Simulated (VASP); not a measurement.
# LaAl3N2 (P3m1) in VASP: a series of runs

Runs on LaAl3N2. Level: PBE. Tasks: single point.

Everything below comes from runs of VASP 6.6.1. Logs are shortened: lines on timing, memory, paths and dates and some standing lists are left out, and cuts for length are marked.

## (1) The cell of the first run

It takes space group P3m1 (No. 156, trigonal). The conventional cell has a = 4.816 Å, b = 4.816 Å, c = 5.697 Å, α = 90.00°, β = 90.00°, γ = 120.00°. Within 4.1 Å of La (site symmetry 3m) lie 6 Al at 3.14 to 3.20 Å and 9 N at 3.14 to 4.00 Å. Al (site symmetry m) has 3 N at 1.94 to 2.41 Å and 4 Al at 2.41 Å within 2.6 Å. N (site symmetry 3m) has 3 Al at 1.94 Å within 2.6 Å. Within 3.2 Å of N (site symmetry 3m) lie 6 Al at 2.41 Å and 3 N at 3.12 Å.

The cell was generated, and may not be a known phase.

## (2) Single point, PBE

Contents of INCAR:

```
SYSTEM = LaAl3N2
ALGO = Normal ; EDIFF = 1E-6
ENCUT = 600 ; GGA = PE
GGA_COMPAT = .FALSE. ; ISIF = 2
ISMEAR = 0 ; LASPH = .TRUE.
LCHARG = .TRUE. ; LELF = .TRUE.
LMAXMIX = 6 ; LREAL = .FALSE.
LVHAR = .TRUE. ; LWAVE = .FALSE.
NBANDS = 24 ; NELM = 200
PREC = Accurate ; SIGMA = 0.2
```

Contents of KPOINTS:

```
k-points
0
G
  4 4 3
  0 0 0
```

Contents of POSCAR:

```
LaAl3N2
1.0
    4.8160035735      0.0000000000      0.0000000000
   -2.4080017868      4.1707814394      0.0000000000
    0.0000000000      0.0000000000      5.6969277482
La Al N
1 3 2
Direct
    0.3333333333      0.6666666667      0.6645689370
    0.1665941433      0.8334058567      0.1711101617
    0.1665941433      0.3331882866      0.1711101617
    0.6668117134      0.8334058567      0.1711101617
    0.0000000000      0.0000000000      0.4087599026
    0.6666666667      0.3333333333      0.1600533552
```

Potentials or basis: VASP PAW PBE potentials, release 64 (La, Al, N).

The run is started by

```bash
$ cat potpaw_PBE.64/La/POTCAR potpaw_PBE.64/Al/POTCAR potpaw_PBE.64/N/POTCAR > POTCAR
$ mpirun -np 1 vasp_std > vasp.out
```

OUTCAR:

```text
SYSTEM = LaAl3N2
   EDIFF = 1E-6
   ENCUT = 600
   GGA = PE
   ISIF = 2
   ISMEAR = 0
   LASPH = .TRUE.
   LREAL = .FALSE.
   NELM = 200
   PREC = Accurate

 ion  position               nearest neighbor table
   1  0.333  0.667  0.665-   2 3.14   4 3.14   3 3.14   2 3.20   4 3.20   3 3.20
   2  0.167  0.833  0.171-   5 1.94   4 2.41   3 2.41   6 2.41   6 2.41   4 2.41   3 2.41   1 3.14
                             1 3.20
   3  0.167  0.333  0.171-   5 1.94   4 2.41   2 2.41   6 2.41   6 2.41   4 2.41   2 2.41   1 3.14
                             1 3.20
   4  0.667  0.833  0.171-   5 1.94   2 2.41   3 2.41   6 2.41   6 2.41   2 2.41   3 2.41   1 3.14
                             1 3.20
   5  0.000  0.000  0.409-   4 1.94   2 1.94   3 1.94
   6  0.667  0.333  0.160-   3 2.41   4 2.41   2 2.41   2 2.41   3 2.41   4 2.41

  LATTYP: Found a hexagonal cell.
 ALAT       =     4.8160035735
 C/A-ratio  =     1.1829160135

  Lattice vectors:

 A1 = (   4.8160035735,   0.0000000000,   0.0000000000)
 A2 = (  -2.4080017868,   4.1707814394,   0.0000000000)
 A3 = (   0.0000000000,   0.0000000000,   5.6969277482)

Analysis of symmetry for initial positions (statically):
=====================================================================
 Subroutine PRICEL returns:
 Original cell was already a primitive cell.

 Routine SETGRP: Setting up the symmetry group for a
 hexagonal supercell.

 Subroutine GETGRP returns: Found  6 space group operations
 (whereof  6 operations were pure point group operations)
 out of a pool of 24 trial point group operations.

The static configuration has the point symmetry C_3v.

Analysis of symmetry for dynamics (positions and initial velocities):
=====================================================================
 Subroutine PRICEL returns:
 Original cell was already a primitive cell.

 Routine SETGRP: Setting up the symmetry group for a
 hexagonal supercell.

 Subroutine GETGRP returns: Found  6 space group operations
 (whereof  6 operations were pure point group operations)
 out of a pool of 24 trial point group operations.

The dynamic configuration has the point symmetry C_3v.

 Subroutine INISYM returns: Found  6 space group operations
 (whereof  6 operations are pure point group operations),
 and found     1 'primitive' translations

[... 87 lines left out ...]
   LREAL  =      F    real-space projection
   EDIFFG = 0.1E-04   stopping-criterion for IOM
   NSW    =      0    number of steps for IOM
   IBRION =     -1    ionic relax: 0-MD 1-quasi-New 2-CG
   NFREE  =      0    steps in history (QN), initial steepest desc. (CG)
   ISIF   =      2    stress and relaxation
   ISYM   =      2    0-nonsym 1-usesym 2-fastsym
   POTIM  = 0.5000    time-step for ionic-motion
   TEBEG  =    0.0;   TEEND  =   0.0 temperature during run
   PSTRESS=    0.0 pullay stress
   NELECT =      30.0000    total number of electrons
   NUPDOWN=      -1.0000    fix difference up-down
   EMIN   =  10.00;   EMAX   =-10.00  energy-range for DOS
   EFERMI =   0.00;   METHOD = LEGACY
   ISMEAR =     0;   SIGMA  =   0.20  broadening in eV -4-tet -1-fermi 0-gaus
   EFERMI_NEDOS =   21; number of points for ismear=-14 and -15
   IALGO  =     38    algorithm
   IMIX   =      4    mixing-type and parameters
     AMIX     =   0.40;   BMIX     =  1.00
     AMIX_MAG =   1.60;   BMIX_MAG =  1.00
  volume/ion in A,a.u.               =      19.07       128.70
  Fermi-wavevector in a.u.,A,eV,Ry     =   1.047772  1.980003 14.936842  1.097827
  Thomas-Fermi vector in A             =   2.182666
   LORBIT       =      0    0 simple, 1 ext, 2 COOP (PROOUT), +10 PAW based schemes
   GGA     = PE    functional components
   LHFCALC =     F    Hartree Fock is set to
   AEXX    =    0.0000 exact exchange contribution
   IVDW    =     0    specifies the selected vdW correction
   LEPSILON=     F    determine dielectric tensor
   LRPA    =     F    only Hartree local field effects (RPA)
 non-spin polarized calculation
 Gauss-broadening in eV      SIGMA  =   0.20
  energy-cutoff  :      600.00
  volume of cell :      114.43
 maximum number of plane-waves:      3851
 NGX is ok and might be reduce to    40
   NGX = 19   NGY = 19   NGZ = 23

 number of electron      30.0000000 magnetization

 Free energy of the ion-electron system (eV)
  ---------------------------------------------------
  ext. energy  EPLUGINS =         0.00000000
  ---------------------------------------------------
  free energy    TOTEN  =       -30.88457050 eV

  energy without entropy =      -30.81155340  energy(sigma->0) =      -30.84806195

 E-fermi :   6.4721     XC(G=0):  -9.3307

 val. band max:        6.3459847452   @ k =   0.0000   0.2500   0.3333
 cond. band min:       6.4801374103   @ k =   0.0000   0.0000   0.0000
 fundamental gap:      0.1341526650
 Fermi energy:         6.4720661051

 k-point     1 :       0.0000    0.0000    0.0000
  band No.  band energies     occupation
      1     -27.1961      2.00000
      2     -10.9315      2.00000
      3     -10.8983      2.00000
      4     -10.8983      2.00000
      5      -9.0955      2.00000
      6      -7.0313      2.00000
[... 232 lines left out ...]
     23       7.8248      0.00000
     24       7.8949      0.00000

------------------------ aborting loop because EDIFF is reached ----------------------------------------

  FORCE on cell =-STRESS in cart. coord.  units (eV):
  Direction    XX          YY          ZZ          XY          YZ          ZX
  --------------------------------------------------------------------------------------
  -------------------------------------------------------------------------------------
  Total       -0.0791953     -0.0791953      0.3389641      0.0000000      0.0000000      0.0000000
  in kB       -1.1088307     -1.1088307      4.7459077      0.0000000      0.0000000      0.0000000
  external PRESSURE =       0.8427488 kB  Pullay stress =       0.0000000 kB

 VOLUME and BASIS-vectors are now :
 -----------------------------------------------------------------------------
  energy-cutoff  :      600.00
  volume of cell :      114.43
      direct lattice vectors                 reciprocal lattice vectors
     4.816003573  0.000000000  0.000000000     0.207641042  0.119881611  0.000000000
    -2.408001787  4.170781439  0.000000000     0.000000000  0.239763223  0.000000000
     0.000000000  0.000000000  5.696927748     0.000000000  0.000000000  0.175533207

 POSITION                                       TOTAL-FORCE (eV/Angst)
 -----------------------------------------------------------------------------------
     -0.00000      2.78052      3.78600         0.000000     -0.000000     -0.036627
     -1.20452      3.47595      0.97480         0.014318     -0.008266      0.023862
     -0.00000      1.38966      0.97480        -0.000000      0.016533      0.023862
      1.20452      3.47595      0.97480        -0.014318     -0.008266      0.023862
      0.00000      0.00000      2.32868         0.000000      0.000000      0.007663
      2.40800      1.39026      0.91181         0.000000     -0.000000     -0.042622
 -----------------------------------------------------------------------------------
    total drift:                                0.000000     -0.000000      0.000010

  FREE ENERGIE OF THE ION-ELECTRON SYSTEM (eV)
  ---------------------------------------------------
  free  energy   TOTEN  =       -30.8845705029 eV

  energy  without entropy=      -30.8115534001  energy(sigma->0) =      -30.84806195
```

OSZICAR:

```text
N       E                     dE             d eps       ncg     rms          rms(c)
DAV:   1     0.267479825812E+03    0.26748E+03   -0.12292E+04   432   0.157E+03
DAV:   2     0.230876747178E+02   -0.24439E+03   -0.21567E+03   536   0.277E+02
DAV:   3    -0.316124258991E+02   -0.54700E+02   -0.51829E+02   632   0.132E+02
DAV:   4    -0.353134851969E+02   -0.37011E+01   -0.36610E+01   808   0.375E+01
DAV:   5    -0.354453778396E+02   -0.13189E+00   -0.13138E+00   680   0.564E+00    0.112E+01
DAV:   6    -0.315816556538E+02    0.38637E+01   -0.36506E+01   720   0.266E+01    0.736E+00
DAV:   7    -0.310387617747E+02    0.54289E+00   -0.57443E+00   752   0.214E+01    0.336E+00
DAV:   8    -0.309173280993E+02    0.12143E+00   -0.10296E+00   664   0.602E+00    0.188E+00
DAV:   9    -0.308900935884E+02    0.27235E-01   -0.44999E-01   776   0.407E+00    0.683E-01
DAV:  10    -0.308833970794E+02    0.66965E-02   -0.62320E-02   768   0.170E+00    0.325E-01
DAV:  11    -0.308841487731E+02   -0.75169E-03   -0.63936E-03   576   0.479E-01    0.144E-01
DAV:  12    -0.308844800115E+02   -0.33124E-03   -0.13894E-03   720   0.269E-01    0.446E-02
DAV:  13    -0.308845550113E+02   -0.75000E-04   -0.45305E-04   640   0.103E-01    0.275E-02
DAV:  14    -0.308845725724E+02   -0.17561E-04   -0.21581E-04   744   0.633E-02    0.166E-02
DAV:  15    -0.308845697863E+02    0.27861E-05   -0.66158E-05   784   0.437E-02    0.496E-03
DAV:  16    -0.308845705029E+02   -0.71664E-06   -0.53459E-06   648   0.145E-02
   1 F= -.30884571E+02 E0= -.30848062E+02  d E =-.730171E-01
```

stdout:

```text
POSCAR found type information on POSCAR LaAlN
 POSCAR found :  3 types and       6 ions
 scaLAPACK will be used
 LDA part: xc-table for (Slater+PW92), standard interpolation
 POSCAR, INCAR and KPOINTS ok, starting setup
 FFT: planning ... GRIDC
 FFT: planning ... GRID_SOFT
 FFT: planning ... GRID
 WAVECAR not read
 entering main loop
```

Wall time 60 s (1 thread of Intel Xeon (Emerald Rapids), shared host); peak memory 0.28 GiB.

Results:

```yaml
Free_energy: -30.8846 eV
Pressure: 0.1 GPa
Largest_force: 0.043 eV/Å
Band_gap_on_the_k_mesh: zero (bands 15 and 16 overlap by 0.44 eV)
```

Forces in eV/Å, atoms in the order of the input:
```
La   0.000  0.000 -0.037
Al   0.014 -0.008  0.024
Al   0.000  0.017  0.024
Al  -0.014 -0.008  0.024
N    0.000  0.000  0.008
N    0.000  0.000 -0.043
```

Levels at points of the mesh, in eV from the Fermi level:
| k point | band 13 | band 14 | band 15 | band 16 | band 17 | band 18 |
| --- | --- | --- | --- | --- | --- | --- |
| (0.00, 0.00, 0.00) | -3.29 | -1.14 | 0.01 | 0.01 | 0.77 | 0.89 |
| (0.50, 0.00, 0.00) | -2.11 | -1.24 | 0.12 | 0.58 | 0.81 | 0.88 |

Caveat: the k points lie up to 0.38 Å⁻¹ apart; spin-orbit coupling is left out, which moves the levels of the heavy elements.

## (3) Single point, PBE

This run uses another cell than the first one, of 14.35 Å³/atom.

Contents of INCAR:

```
PREC = Accurate
ENCUT = 600
EDIFF = 1E-6
ISMEAR = 0
SIGMA = 0.2
LREAL = F
LASPH = T
NELM = 200
ALGO = Normal
ISIF = 2
LWAVE = F
LCHARG = F
GGA = PE
NBANDS = 24
GGA_COMPAT = F
LMAXMIX = 6
```

Contents of KPOINTS:

```
Automatic mesh
0
Gamma
  6 6 2
```

Contents of POSCAR:

```
LaAl3N2
1.0
    3.0473946502     -0.0000000030      0.0000000000
   -1.5236973225      2.6391211839      0.0000000000
    0.0000000000      0.0000000000     10.7034418179
La Al N
1 3 2
Direct
    0.0000000000      0.0000000000      0.1105168713
    0.6666666667      0.3333333333      0.8454236234
    0.6666666667      0.3333333333      0.6093554095
    0.0000000000      0.0000000000      0.3872256397
    0.0000000000      0.0000000000      0.7360383184
    0.6666666667      0.3333333333      0.3114400778
```

Potentials or basis: VASP PAW PBE potentials, release 64 (La, Al, N).

The run is started by

```bash
$ cat potpaw_PBE.64/La/POTCAR potpaw_PBE.64/Al/POTCAR potpaw_PBE.64/N/POTCAR > POTCAR
$ mpirun -np 1 vasp_std > vasp.out
```

It took 58 s on 1 thread of Intel Xeon 8481C, shared host; peak memory 0.24 GiB.

Results (log left out):

| Quantity | Value |
| --- | --- |
| Free energy | -35.1767 eV |
| Pressure | -0.1 GPa |
| Largest force | 0.016 eV/Å |
| Band gap on the k mesh | zero (bands 15 and 16 overlap by 1.40 eV) |

Forces on the atoms (eV/Å):
```
La   0.000  0.000  0.016
Al   0.000  0.000 -0.008
Al   0.000  0.000  0.001
Al   0.000  0.000 -0.005
N    0.000  0.000  0.007
N    0.000  0.000 -0.011
```

Stress tensor (GPa, compression positive):
```
 0.10  0.00  0.00
 0.00  0.10  0.00
 0.00  0.00 -0.44
```

Levels at points of the mesh, in eV from the Fermi level:
```csv
k point,band 12,band 13,band 14,band 15,band 16,band 17,band 18,band 19
"(0.00, 0.00, 0.00)",-1.96,-1.96,-1.34,-0.52,1.32,1.51,2.26,2.60
"(0.50, 0.00, 0.00)",-2.96,-2.71,-2.10,-1.64,-0.32,0.53,1.73,2.40
"(0.00, 0.00, 0.50)",-2.24,-1.96,-1.96,-0.52,1.31,1.91,2.36,2.60
"(0.50, 0.00, 0.50)",-2.96,-2.63,-1.73,-1.48,-1.29,0.79,2.05,2.66
```

Caveat: the k points lie up to 0.40 Å⁻¹ apart, too coarse for converged energies and pressures of a metal; spin-orbit coupling is left out, which moves the levels of the heavy elements.

The gap in the log of VASP goes by the Fermi energy; the results here count the filled bands.